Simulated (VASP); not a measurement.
A run of VASP 6.6.1 is set up as follows.

File POSCAR:

```
ZrC
1.0
    0.0000000000      2.4020801185      2.4020801185
    2.4020801185      0.0000000000      2.4020801185
    2.4020801185      2.4020801185      0.0000000000
Zr C
1 1
Direct
    0.5000000000      0.5000000000      0.5000000000
    0.0000000000      0.0000000000      0.0000000000
```

The input INCAR.step1:

```
SYSTEM = ZrC
ALGO = Normal
EDIFF = 1E-4
ENCUT = 520
GGA = PE
ISMEAR = 0
LASPH = .TRUE.
LCHARG = .FALSE.
LREAL = .FALSE.
LWAVE = .TRUE.
NBANDS = 15
NELM = 60
PREC = Accurate
SIGMA = 0.1
```

The input INCAR.step2:

```
SYSTEM = ZrC
ALGO = Normal
EDIFF = 1E-6
ENCUT = 520
ISIF = 2
ISMEAR = 0
ISTART = 1
LASPH = .TRUE.
LCHARG = .FALSE.
LMIXTAU = .TRUE.
LREAL = .FALSE.
LWAVE = .FALSE.
METAGGA = R2SCAN
NBANDS = 15
NELM = 60
PREC = Accurate
SIGMA = 0.1
```

The input KPOINTS:

```
k-points
0
G
  16 16 16
  0 0 0
```

Potentials or basis: VASP PAW PBE potentials, release 64 (Zr_sv, C).

Run with:

```sh
$ cat potpaw_PBE.64/Zr_sv/POTCAR potpaw_PBE.64/C/POTCAR > POTCAR
$ cp INCAR.step1 INCAR
$ mpirun -np 1 vasp_std > vasp.out
$ cp INCAR.step2 INCAR
$ mpirun -np 1 vasp_std > vasp.out
```

Q: Predict the band gap on the k mesh.

A: Zero (bands 8 and 9 overlap by 1.26 eV).

Q: What does it give for the pressure?

A: -11.8 GPa.

Caveat: the cell stands under tension; the PAW data sets were made with another functional, which shifts forces and pressure a little.

The r2SCAN single point behind this (2 atoms in its input) took 2.3 min of wall time on one MPI rank of Intel Xeon 8481C. The host was shared with other jobs.
